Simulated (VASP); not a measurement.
**Al3Cu2: relaxation of cell and atoms with PBEsol+D4**

Crystal: Al3Cu2.

```
Al Cu
1.0
     4.09195    0.00000    0.00000
    -2.04598    3.54373    0.00000
     0.00000    0.00000    4.99278
Al Cu
3 2
Direct
  0.00000 0.00000 0.00000
  0.33333 0.66667 0.34993
  0.66667 0.33333 0.65007
  0.33333 0.66667 0.83951
  0.66667 0.33333 0.16049
```

| Quantity | Value |
| --- | --- |
| Program | VASP 6.6.1 |
| Task | relaxation of cell and atoms |
| Functional | PBEsol |
| Dispersion | D4 |
| Potentials or basis | VASP PAW PBE potentials, release 64 (Al, Cu) |
| Cutoff | 600 eV |
| k mesh | 12 × 12 × 8 |
| Occupations | gaussian, width 0.1 eV |
| Spin | no spin polarisation |
| Dipole correction | no |
| Further INCAR settings | ALGO = Fast; EDIFF = 1e-06; IBRION = 2; EDIFFG = -0.01; NSW = 80; ISIF = 3 |

The relaxed volume is 14.22 Å³/atom, the relaxed cell is a = 4.072 Å, b = 4.072 Å, c = 4.951 Å, α = 90.00°, β = 90.00°, γ = 120.00° and the space group after relaxing (to 0.1 Å) is P-3m1 (No. 164). The energy gained by relaxing is 1.9 meV/atom, the ionic steps are 15 and the pressure after relaxing is 0.0 GPa. The largest force after relaxing is 0.004 eV/Å, the band gap on the k mesh is zero (an odd number of electrons rules out a gap without spin polarisation) and the dispersion energy per atom is -0.245 eV.

Forces in eV/Å, atoms in the order of the input:
```
Al   0.000  0.000  0.000
Al   0.000  0.000  0.002
Al   0.000  0.000 -0.002
Cu   0.000  0.000 -0.004
Cu   0.000  0.000  0.004
```

Step by step:
```csv
step,energy change (eV),largest force (eV/Å),pressure (GPa),volume (Å³)
1,0.0000,0.0594,-2.32,72.40
2,-0.0038,0.0663,1.73,70.23
3,-0.0082,0.0633,-0.10,71.18
4,-0.0082,0.0611,0.21,71.10
5,-0.0082,0.0641,0.08,71.14
6,-0.0087,0.0464,0.02,71.14
7,-0.0091,0.0313,0.02,71.14
8,-0.0093,0.0039,0.04,71.14
9,-0.0093,0.0197,0.04,71.14
10,-0.0093,0.0077,0.00,71.14
11,-0.0093,0.0177,-0.14,71.14
12,-0.0093,0.0136,0.27,70.96
13,-0.0094,0.0036,0.14,71.08
14,-0.0094,0.0141,0.06,71.15
15,-0.0094,0.0038,-0.02,71.11
```

Final structure:
```
Al Cu
1.0
     4.07232    0.00000    0.00000
    -2.03616    3.52674    0.00000
     0.00000    0.00000    4.95095
Al Cu
3 2
Direct
  0.00000 0.00000 0.00000
  0.33333 0.66667 0.35185
  0.66667 0.33333 0.64815
  0.33333 0.66667 0.84261
  0.66667 0.33333 0.15739
```

Levels at points of the mesh, in eV from the Fermi level:
```csv
k point,band 11,band 12,band 13,band 14,band 15,band 16,band 17,band 18,band 19
"(0.00, 0.00, 0.00)",-4.21,-3.72,-3.70,-0.22,-0.22,1.34,1.34,2.60,2.94
"(0.50, 0.00, 0.00)",-4.35,-4.16,-3.12,-3.04,-2.62,-0.74,-0.03,0.36,3.07
"(0.00, 0.00, 0.50)",-4.25,-4.25,1.20,1.20,1.30,1.30,1.79,2.45,2.45
"(0.50, 0.00, 0.50)",-4.37,-4.28,-4.20,-3.57,-1.81,-0.18,0.74,0.99,5.17
```

It took 50 min on 1 thread of Intel Xeon 8259CL, on a shared host, peak memory 0.39 GiB.

Caveat: the PAW data sets were made with another functional, which shifts forces and pressure a little.
